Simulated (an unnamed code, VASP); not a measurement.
**One calculation of C, two programs**

Contents of INCAR:

```
SYSTEM = C
  ALGO = Normal
  EDIFF = 1E-7
  EDIFFG = -0.002
  ENCUT = 520
  GGA = PS
  GGA_COMPAT = .False.
  IBRION = 2
  ISIF = 2
  ISMEAR = 0
  LASPH = .True.
  LCHARG = .False.
  LREAL = .False.
  LWAVE = .False.
  NELM = 120
  NELMIN = 4
  NSW = 60
  PREC = Accurate
  SIGMA = 0.02
```

KPOINTS

```
k-points
0
Gamma
  9 9 9
  0 0 0
```

File POSCAR:

```
C
1.0
    0.0204537212      1.7706338013      1.7706338013
    1.7706338013      0.0204537212      1.7706338013
    1.7706338013      1.7706338013      0.0204537212
C
2
Direct
   -0.0000972440     -0.0000972440     -0.0000972440
    0.2500972440      0.2500972440      0.2500972440
```

Input for the unnamed code:

```yaml
crystal:
  lattice:
    - [0.0204537212, 1.7706338013, 1.7706338013]
    - [1.7706338013, 0.0204537212, 1.7706338013]
    - [1.7706338013, 1.7706338013, 0.0204537212]
  atoms:
    - { symbol: C, position: [-9.7244e-05, -9.7244e-05, -9.7244e-05] }
    - { symbol: C, position: [0.250097244, 0.250097244, 0.250097244] }
basis:
  ecutwfc: 600.0
kpoints:
  mp_grid: { grid: [9, 9, 9] }
hamiltonian:
  xc: pbesol
  pseudopotentials: { kind: paw, paw: { folder: soft_1 } }
scf:
  occupations: { method: gaussian, width: 0.02 }
output:
  forces: true
  stress: true
  eigenvalues: true
relax:
  adjacent_minimum: "off"
  f_tol: 0.002
  max_steps: 40
```

Change from the starting cell: strained cell.

Alike in both runs: task relaxation of the atoms; functional PBEsol; k mesh 9 × 9 × 9; occupations gaussian, width 0.02 eV; no spin polarisation.

|  | VASP | unnamed code |
| --- | --- | --- |
| version | VASP 6.6.1 | unnamed code |
| potentials or method | VASP PAW PBE potentials, release 64 (C) | scalar-relativistic, plane waves, PAW |
| plane-wave cutoff (eV) | 520 | 600 |
| valence electrons in the cell | 8 | 8 |

VASP gave:

| Property | Result |
| --- | --- |
| gap on the k mesh at the Fermi level, each at its own relaxed structure (eV) | 4.09 |

**Question.** Which values does the unnamed code return?

**Answer.** gap on the k mesh at the Fermi level, each at its own relaxed structure (eV): 4.10.

VASP's potentials were made for PBE, not for PBEsol, and the unnamed code warns of the same on its side. The unnamed code's warnings: stress scf threshold loose.

Time and hardware:

- unnamed code: 0.78 s of wall time on 4 threads of an Intel Xeon 6975P-C (Granite Rapids), started by `dft run input.yaml --threads 4 --pin off --max-ram 10240MiB --backend cpu --events-out ev --progress --plain --runs-dir out`.

Each time is that of a single run on a shared host, so it is rough. The unnamed code's time covers its whole relaxation, of 4 steps. The unnamed code was a development build.
